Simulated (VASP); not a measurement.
Runs of VASP 6.6.1 on Sr. The structure is that of space group Fm-3m (No. 225), or close to it. The cells are those of the table. 

```csv
level,cell,smearing,gap on the mesh (eV),pressure (GPa)
PBEsol+D4,"a = 3.682 Å, angles 60.0°, 1 atom",fermi-dirac 0.05 eV,none,8.4
PBEsol,"a = 3.951 Å, angles 60.0°, 1 atom",fermi-dirac 0.001 eV,-,2.9
PBEsol,"a = 3.951 Å, angles 60.0°, 1 atom",fermi-dirac 0.05 eV,-,2.9
PBEsol,"a = 3.209 Å, angles 60.0°, 1 atom",fermi-dirac 0.05 eV,none,(b)
PBEsol,"a = 4.072 Å, angles 60.0°, 1 atom",tetrahedron,-,1.2
PBEsol,"a = 4.187 Å, angles 60.0°, 1 atom",fermi-dirac 0.05 eV,-,0.0
PBEsol,"a = 3.682 Å, angles 60.0°, 1 atom",fermi-dirac 0.05 eV,none,8.8
PBEsol,"a = 3.209 Å, angles 60.0°, 1 atom",tetrahedron,none,(a)
```

Alike in all rows: task single point; potentials or basis VASP PAW PBE potentials, release 64 (Sr_sv); no spin polarisation; k mesh 11 × 11 × 11; cutoff (eV) 500.

Question: Fill in the values left out.

Answer: (a) 30.9; (b) 30.0.

Caveats: the PAW data sets were made with another functional, which shifts forces and pressure a little; the cell stands under pressure (at least some runs); tetrahedron occupations give inexact forces and stress in metals (at least some runs).

A k mesh can miss the band edges, and the runs leave out spin-orbit coupling on Sr.

A gap of «none» marks levels without a gap at the run's occupations.

Wall times: PBEsol+D4 single point, 16 s; PBEsol single point (7 runs), 16 to 32 s each. They ran on one MPI rank of various AMD EPYC and Intel Xeon processors. Launch command: `mpirun -np 1 vasp_std > vasp.out`. Each time covers all that its run computed. The hosts were shared with other jobs, which can slow a run.
